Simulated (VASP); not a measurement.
Here is a VASP 6.6.1 calculation.

File INCAR:

```
SYSTEM = N
PREC = Accurate
ENCUT = 1000
EDIFF = 1E-6
ISMEAR = -1
SIGMA = 0.05
LREAL = .FALSE.
LASPH = .TRUE.
NELM = 120
ALGO = Normal
ISIF = 2
LWAVE = .FALSE.
LCHARG = .FALSE.
GGA = PE
NBANDS = 42
GGA_COMPAT = .FALSE.
```

Contents of KPOINTS:

```
Automatic mesh
0
G
  1 1 1
  0 0 0
```

The input POSCAR:

```
N
1.0
    7.6766930000      0.0000000000      0.0000000000
    0.0000000000      7.6766930000      0.0000000000
    0.0000000000      0.0000000000      7.6766930000
N
12
Direct
    0.8524894769      0.6093509275      0.6316131178
    0.8239355149      0.6689859813      0.7565106485
    0.2516578428      0.4895467358      0.7071274050
    0.3799292221      0.5417306645      0.6680741304
    0.5421996164      0.8230106375      0.1504423845
    0.5076274380      0.9064059224      0.0352756063
    0.7768318988      0.1875026134      0.5994247784
    0.7198281864      0.2587833068      0.7086905781
    0.1463260287      0.9022114080      0.2937071992
    0.0086365314      0.8765493162      0.2729039705
    0.7744871392      0.4733288149      1.1127838511
    0.7599756822      0.3500726159      1.1857710084
```

Potentials or basis: VASP PAW PBE potentials, release 64 (N_h).

Run with:

```sh
$ cat potpaw_PBE.64/N_h/POTCAR > POTCAR
$ mpirun -np 1 vasp_gam > vasp.out
```

Problem. Estimate the pressure.

Solution. 0.5 GPa.

Problem. Predict the largest force.

Solution. 2.760 eV/Å.

Forces in eV/Å, atoms in the order of the input:
```
N    0.562 -1.007 -2.369
N   -0.526  1.246  2.289
N    0.270  0.087 -0.065
N   -0.252 -0.093  0.069
N   -0.646  1.583 -2.167
N    0.679 -1.559  2.153
N    0.566 -0.773 -1.059
N   -0.606  0.559  1.074
N    2.258  0.441  0.376
N   -2.313 -0.426 -0.354
N   -0.016 -0.363  0.246
N    0.025  0.306 -0.191
```

Caveat: the k points lie up to 0.82 Å⁻¹ apart, too coarse for converged energies, forces and pressures; the atoms stand as in a frame of molecular dynamics.

The PBE single point behind this (12 atoms in its input) took 48 s on one MPI rank of AMD EPYC 9R45 (Zen 5). The host was shared with other jobs, which can slow a run.
